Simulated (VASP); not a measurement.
# C in VASP: further runs

Aim: see how the results for C move with the level of theory and the settings. Levels: LDA, BLYP, PBEsol. Tasks: single point.

All numbers are computed with VASP 6.6.1; they aren't measurements. Logs are shortened: lines on timing, memory, paths and dates and some standing lists are left out, and cuts for length are marked.

## (1) The cell of the first run

The cell holds a slab with vacuum, 4 atoms: a = 2.456 Å, b = 2.456 Å, c = 24.134 Å, α = 90.00°, β = 90.00°, γ = 120.00°.

## (2) Single point, LDA

INCAR reads:

```
SYSTEM = C
PREC = Accurate ; ENCUT = 600
EDIFF = 1E-6 ; ISMEAR = -1
SIGMA = 0.1 ; LREAL = .False.
LASPH = .True. ; NELM = 120
ALGO = Normal ; ISIF = 2
LWAVE = .False. ; LCHARG = .False.
GGA = CA ; NBANDS = 16
GGA_COMPAT = .False.
```

KPOINTS reads:

```
regular mesh
0
Gamma
  10 10 1
  0 0 0
```

POSCAR reads:

```
C
1.0
    2.4562280000      0.0000000000      0.0000000000
   -1.2281140000      2.1271558455      0.0000000000
    0.0000000000      0.0000000000     24.1339600000
C
4
Direct
    0.0000000000      0.0000000000      0.5704690000
    0.0000000000      0.0000000000      0.4295310000
    0.3333333333      0.6666666667      0.4295250000
    0.6666666667      0.3333333333      0.5704750000
```

Potentials or basis: VASP PAW LDA potentials, release 64 (C).

Started as:

```sh
$ cat potpaw_LDA.64/C/POTCAR > POTCAR
$ mpirun -np 1 vasp_std > vasp.out
```

OUTCAR:

```text
SYSTEM = C
   PREC = Accurate
   ENCUT = 600
   EDIFF = 1E-6
   ISMEAR = -1
   LREAL = .False.
   LASPH = .True.
   NELM = 120
   ISIF = 2
   GGA = CA

 ion  position               nearest neighbor table
   1  0.000  0.000  0.570-   4 1.42   4 1.42   4 1.42
   2  0.000  0.000  0.430-   3 1.42   3 1.42   3 1.42
   3  0.333  0.667  0.430-   2 1.42   2 1.42   2 1.42
   4  0.667  0.333  0.570-   1 1.42   1 1.42   1 1.42

  LATTYP: Found a hexagonal cell.
 ALAT       =     2.4562280000
 C/A-ratio  =     9.8256187943

  Lattice vectors:

 A1 = (   2.4562280000,   0.0000000000,   0.0000000000)
 A2 = (  -1.2281140000,   2.1271558455,   0.0000000000)
 A3 = (   0.0000000000,   0.0000000000,  24.1339600000)

Analysis of symmetry for initial positions (statically):
=====================================================================
 Subroutine PRICEL returns:
 Original cell was already a primitive cell.

 Routine SETGRP: Setting up the symmetry group for a
 hexagonal supercell.

 Subroutine GETGRP returns: Found 12 space group operations
 (whereof 12 operations were pure point group operations)
 out of a pool of 24 trial point group operations.

The static configuration has the point symmetry D_3d.

Analysis of symmetry for dynamics (positions and initial velocities):
=====================================================================
 Subroutine PRICEL returns:
 Original cell was already a primitive cell.

 Routine SETGRP: Setting up the symmetry group for a
 hexagonal supercell.

 Subroutine GETGRP returns: Found 12 space group operations
 (whereof 12 operations were pure point group operations)
 out of a pool of 24 trial point group operations.

The dynamic configuration has the point symmetry D_3d.

 Subroutine INISYM returns: Found 12 space group operations
 (whereof 12 operations are pure point group operations),
 and found     1 'primitive' translations

----------------------------------------------------------------------------------------

                                     Primitive cell

  volume of cell :     126.0946

  direct lattice vectors                    reciprocal lattice vectors
     2.456228000  0.000000000  0.000000000     0.407128328  0.235055650  0.000000000
    -1.228114000  2.127155845  0.000000000     0.000000000  0.470111300  0.000000000
     0.000000000  0.000000000 24.133960000     0.000000000  0.000000000  0.041435388

  length of vectors
     2.456228000  2.456228000 24.133960000     0.470111300  0.470111300  0.041435388

  position of ions in fractional coordinates (direct lattice)
     0.000000000  0.000000000  0.570469000
     0.000000000  0.000000000  0.429531000
     0.333333333  0.666666667  0.429525000
     0.666666667  0.333333333  0.570475000

  ion indices of the primitive-cell ions
   primitive index   ion index
                 1           1
                 2           2
                 3           3
                 4           4

----------------------------------------------------------------------------------------

 KPOINTS: regular mesh

Automatic generation of k-mesh.
 Grid dimensions read from file:
 generate k-points for:   10   10    1

 Generating k-lattice:

  Cartesian coordinates                     Fractional coordinates (reciprocal lattice)
     0.040712833  0.023505565  0.000000000     0.100000000  0.000000000  0.000000000
     0.000000000  0.047011130  0.000000000     0.000000000  0.100000000  0.000000000
     0.000000000  0.000000000  0.041435388     0.000000000  0.000000000  1.000000000

  Length of vectors
     0.047011130  0.047011130  0.041435388

  Shift w.r.t. Gamma in fractional coordinates (k-lattice)
     0.000000000  0.000000000  0.000000000

 Subroutine IBZKPT returns following result:
 ===========================================

 Found     14 irreducible k-points:

 Following reciprocal coordinates:
            Coordinates               Weight
  0.000000  0.000000  0.000000      1.000000
  0.100000  0.000000  0.000000      6.000000
  0.200000  0.000000  0.000000      6.000000
  0.300000  0.000000  0.000000      6.000000
  0.400000  0.000000  0.000000      6.000000
  0.500000  0.000000  0.000000      3.000000
  0.100000  0.100000  0.000000      6.000000
  0.200000  0.100000  0.000000     12.000000
  0.300000  0.100000  0.000000     12.000000
  0.400000  0.100000  0.000000     12.000000
  0.200000  0.200000  0.000000      6.000000
  0.300000  0.200000  0.000000     12.000000
  0.400000  0.200000  0.000000      6.000000
  0.300000  0.300000  0.000000      6.000000
   k-points           NKPTS =     14   k-points in BZ     NKDIM =     14   number of bands    NBANDS=     16
   number of dos      NEDOS =    301   number of ions     NIONS =      4
   total plane-waves  NPLWV =  78400
   dimension x,y,z NGX =    20 NGY =   20 NGZ =  196
   dimension x,y,z NGXF=    40 NGYF=   40 NGZF=  392
   ions per type =               4
   NGX,Y,Z   is equivalent  to a cutoff of  13.54, 13.54, 13.50 a.u.
   NGXF,Y,Z  is equivalent  to a cutoff of  27.07, 27.07, 27.00 a.u.
 SYSTEM =  C
   PREC   = accura    normal or accurate (medium, high low for compatibility)
   ISTART =      0    job   : 0-new  1-cont  2-samecut
   ICHARG =      2    charge: 1-file 2-atom 10-const
   ISPIN  =      1    spin polarized calculation?
   LNONCOLLINEAR =      F non collinear calculations
   LSORBIT =      F    spin-orbit coupling
   LASPH  =      T    aspherical Exc in radial PAW
   ENCUT  =  600.0 eV  44.10 Ry    6.64 a.u.   4.91  4.91 48.20*2*pi/ulx,y,z
   NELM   =    120;   NELMIN=  2; NELMDL= -5     # of ELM steps
   EDIFF  = 0.1E-05   stopping-criterion for ELM
   LREAL  =      F    real-space projection
   EDIFFG = 0.1E-04   stopping-criterion for IOM
   NSW    =      0    number of steps for IOM
   IBRION =     -1    ionic relax: 0-MD 1-quasi-New 2-CG
   NFREE  =      0    steps in history (QN), initial steepest desc. (CG)
   ISIF   =      2    stress and relaxation
   ISYM   =      2    0-nonsym 1-usesym 2-fastsym
   POTIM  = 0.5000    time-step for ionic-motion
   TEBEG  =    0.0;   TEEND  =   0.0 temperature during run
   PSTRESS=    0.0 pullay stress
   NELECT =      16.0000    total number of electrons
   NUPDOWN=      -1.0000    fix difference up-down
   EMIN   =  10.00;   EMAX   =-10.00  energy-range for DOS
   EFERMI =   0.00;   METHOD = LEGACY
   ISMEAR =    -1;   SIGMA  =   0.10  broadening in eV -4-tet -1-fermi 0-gaus
   EFERMI_NEDOS =   21; number of points for ismear=-14 and -15
   IALGO  =     38    algorithm
   IMIX   =      4    mixing-type and parameters
     AMIX     =   0.40;   BMIX     =  1.00
     AMIX_MAG =   1.60;   BMIX_MAG =  1.00
  volume/ion in A,a.u.               =      31.52       212.73
  Fermi-wavevector in a.u.,A,eV,Ry     =   0.822652  1.554586  9.207821  0.676756
  Thomas-Fermi vector in A             =   1.934024
   LORBIT       =      0    0 simple, 1 ext, 2 COOP (PROOUT), +10 PAW based schemes
   GGA     = CA    functional components
   LHFCALC =     F    Hartree Fock is set to
   AEXX    =    0.0000 exact exchange contribution
   IVDW    =     0    specifies the selected vdW correction
   LEPSILON=     F    determine dielectric tensor
   LRPA    =     F    only Hartree local field effects (RPA)
 non-spin polarized calculation
  energy-cutoff  :      600.00
  volume of cell :      126.09
 maximum number of plane-waves:      4271
 NGX is ok and might be reduce to    20

 number of electron      16.0000000 magnetization

 Free energy of the ion-electron system (eV)
  ---------------------------------------------------
  ext. energy  EPLUGINS =         0.00000000
  ---------------------------------------------------
  free energy    TOTEN  =       -40.41756389 eV

  energy without entropy =      -40.41750324  energy(sigma->0) =      -40.41753357

 E-fermi :  -1.9496     XC(G=0):  -3.3659

 val. band max:       -2.7726920427   @ k =   0.3000   0.3000   0.0000
 cond. band min:      -1.1203196055   @ k =   0.3000   0.3000   0.0000
 fundamental gap:      1.6523724372
 Fermi energy:        -1.9495543576

 k-point     1 :       0.0000    0.0000    0.0000
  band No.  band energies     occupation
      1     -21.4372      2.00000
      2     -21.2934      2.00000
      3     -10.1677      2.00000
      4      -9.2165      2.00000
      5      -5.0072      2.00000
      6      -5.0072      2.00000
[... 8 lines left out ...]
     15       5.0957      0.00000
     16       6.3531      0.00000

 k-point     2 :       0.1000    0.0000    0.0000
  band No.  band energies     occupation
      1     -21.1998      2.00000
      2     -21.0581      2.00000
      3      -9.8785      2.00000
      4      -8.9363      2.00000
      5      -5.9109      2.00000
      6      -5.8936      2.00000
[... 8 lines left out ...]
     15       5.4179      0.00000
     16       6.4280      0.00000

 k-point     3 :       0.2000    0.0000    0.0000
  band No.  band energies     occupation
      1     -20.4912      2.00000
      2     -20.3559      2.00000
      3      -9.0209      2.00000
      4      -8.1087      2.00000
      5      -8.0706      2.00000
      6      -8.0348      2.00000
[... 8 lines left out ...]
     15       6.2406      0.00000
     16       6.3709      0.00000

 k-point     4 :       0.3000    0.0000    0.0000
  band No.  band energies     occupation
      1     -19.3240      2.00000
      2     -19.1992      2.00000
      3     -10.6762      2.00000
      4     -10.6211      2.00000
      5      -7.6355      2.00000
      6      -7.5132      2.00000
[... 8 lines left out ...]
     15       6.0530      0.00000
     16       6.2795      0.00000
[... 134 lines left out ...]
 k-point    12 :       0.3000    0.2000    0.0000
  band No.  band energies     occupation
      1     -17.0694      2.00000
      2     -16.9654      2.00000
      3     -12.8258      2.00000
      4     -12.7651      2.00000
      5     -10.5537      2.00000
      6     -10.5110      2.00000
[... 8 lines left out ...]
     15       8.9773      0.00000
     16       9.4033      0.00000

 k-point    13 :       0.4000    0.2000    0.0000
  band No.  band energies     occupation
      1     -15.4726      2.00000
      2     -15.4230      2.00000
      3     -14.6219      2.00000
      4     -14.5886      2.00000
      5     -10.8527      2.00000
      6     -10.8044      2.00000
[... 8 lines left out ...]
     15       9.8797      0.00000
     16      10.0189      0.00000

 k-point    14 :       0.3000    0.3000    0.0000
  band No.  band energies     occupation
      1     -15.4103      2.00000
      2     -15.3267      2.00000
      3     -13.6913      2.00000
      4     -13.6507      2.00000
      5     -12.2427      2.00000
      6     -12.2169      2.00000
[... 8 lines left out ...]
     15      10.8571      0.00000
     16      11.0718      0.00000

------------------------ aborting loop because EDIFF is reached ----------------------------------------

  FORCE on cell =-STRESS in cart. coord.  units (eV):
  Direction    XX          YY          ZZ          XY          YZ          ZX
  --------------------------------------------------------------------------------------
  -------------------------------------------------------------------------------------
  Total       -1.1625169     -1.1625169     -0.1320986      0.0000000      0.0000000      0.0000000
  in kB      -14.7711154    -14.7711154     -1.6784650      0.0000000      0.0000000      0.0000000
  external PRESSURE =     -10.4068986 kB  Pullay stress =       0.0000000 kB

 VOLUME and BASIS-vectors are now :
 -----------------------------------------------------------------------------
  energy-cutoff  :      600.00
  volume of cell :      126.09
      direct lattice vectors                 reciprocal lattice vectors
     2.456228000  0.000000000  0.000000000     0.407128328  0.235055650  0.000000000
    -1.228114000  2.127155845  0.000000000     0.000000000  0.470111300  0.000000000
     0.000000000  0.000000000 24.133960000     0.000000000  0.000000000  0.041435388

 POSITION                                       TOTAL-FORCE (eV/Angst)
 -----------------------------------------------------------------------------------
      0.00000      0.00000     13.76768         0.000000     -0.000000     -0.009262
      0.00000      0.00000     10.36628        -0.000000      0.000000      0.009262
     -0.00000      1.41810     10.36614         0.000000      0.000000      0.004197
      1.22811      0.70905     13.76782        -0.000000      0.000000     -0.004197
 -----------------------------------------------------------------------------------
    total drift:                                0.000000      0.000000     -0.000000

  FREE ENERGIE OF THE ION-ELECTRON SYSTEM (eV)
  ---------------------------------------------------
  free  energy   TOTEN  =       -40.4175638920 eV

  energy  without entropy=      -40.4175032403  energy(sigma->0) =      -40.41753357
```

Run time: 22 s. Hardware: 1 thread of Intel Xeon 6975P-C (Granite Rapids), shared host; peak memory 0.2 GiB.

What came out:

```yaml
Free_energy: -40.4176 eV
Largest_force: 0.009 eV/Å
```

Forces on the atoms (eV/Å):
```
C    0.000  0.000 -0.009
C    0.000  0.000  0.009
C    0.000  0.000  0.004
C    0.000  0.000 -0.004
```

Caveat: there is no dipole correction, which matters where the two faces differ.

## (3) Single point, BLYP

INCAR reads:

```
SYSTEM = C
  PREC = Accurate
  ENCUT = 600
  EDIFF = 1E-6
  ISMEAR = -1
  SIGMA = 0.1
  LREAL = .False.
  LASPH = .True.
  NELM = 120
  ALGO = Normal
  ISIF = 2
  LWAVE = .False.
  LCHARG = .False.
  GGA = B5
  ALDAX = 1.0
  AGGAX = 1.0
  AGGAC = 1.0
  ALDAC = 0.0
  NBANDS = 16
  GGA_COMPAT = .False.
```

KPOINTS is that of step 2.

POSCAR is that of step 2.

Potentials or basis: VASP PAW PBE potentials, release 64 (C).

Started as:

```sh
$ cat potpaw_PBE.64/C/POTCAR > POTCAR
$ mpirun -np 1 vasp_std > vasp.out
```

Run time: 48 s. Hardware: 1 thread of Intel Xeon 6975P-C (Granite Rapids), shared host; peak memory 0.25 GiB.

The run converged. Its results:

* Free energy: -34.6397 eV
* Largest force: 0.084 eV/Å

Forces on the atoms (eV/Å):
```
C    0.000  0.000  0.075
C    0.000  0.000 -0.075
C    0.000  0.000 -0.084
C    0.000  0.000  0.084
```

Caveat: there is no dipole correction, which matters where the two faces differ; the PAW data sets were made with another functional, which shifts forces and pressure a little.

## (4) Single point, PBEsol

INCAR reads:

```
PREC = Accurate
ENCUT = 600
EDIFF = 1E-6
ISMEAR = -1
SIGMA = 0.1
LREAL = False
LASPH = True
NELM = 120
ALGO = Normal
ISIF = 2
LWAVE = False
LCHARG = True
GGA = PS
LELF = True
LVHAR = True
NBANDS = 16
GGA_COMPAT = False
```

KPOINTS reads:

```
Automatic mesh
0
Gamma
  10 10 1
```

POSCAR is that of step 3.

Started as:

```sh
$ cat potpaw_PBE.64/C/POTCAR > POTCAR
$ mpirun -np 1 vasp_std > vasp.out
```

Run time: 26 s. Hardware: 1 thread of Intel Xeon 6975P-C (Granite Rapids), shared host; peak memory 0.25 GiB.

Results (log left out):

```yaml
Free_energy: -38.5874 eV
Largest_force: 0.021 eV/Å
```

Forces in eV/Å, atoms in the order of the input:
```
C    0.000  0.000  0.017
C    0.000  0.000 -0.017
C    0.000  0.000 -0.021
C    0.000  0.000  0.021
```

Caveat: there is no dipole correction, which matters where the two faces differ; the PAW data sets were made with another functional, which shifts forces and pressure a little.

## (5) The runs side by side

```tsv
level	potentials or basis	largest force (eV/Å)
LDA	VASP PAW LDA potentials, release 64 (C)	0.01
BLYP	VASP PAW PBE potentials, release 64 (C)	0.08
PBEsol	VASP PAW PBE potentials, release 64 (C)	0.02
```

Alike in all rows: task single point; no spin polarisation; cell as given; k mesh 10 × 10 × 1; cutoff (eV) 600; smearing fermi-dirac 0.1 eV.

Caveats: there is no dipole correction, which matters where the two faces differ; the PAW data sets were made with another functional, which shifts forces and pressure a little (at least some runs).

Total energies depend on the potentials used, so only differences within one code and one set of settings carry meaning.
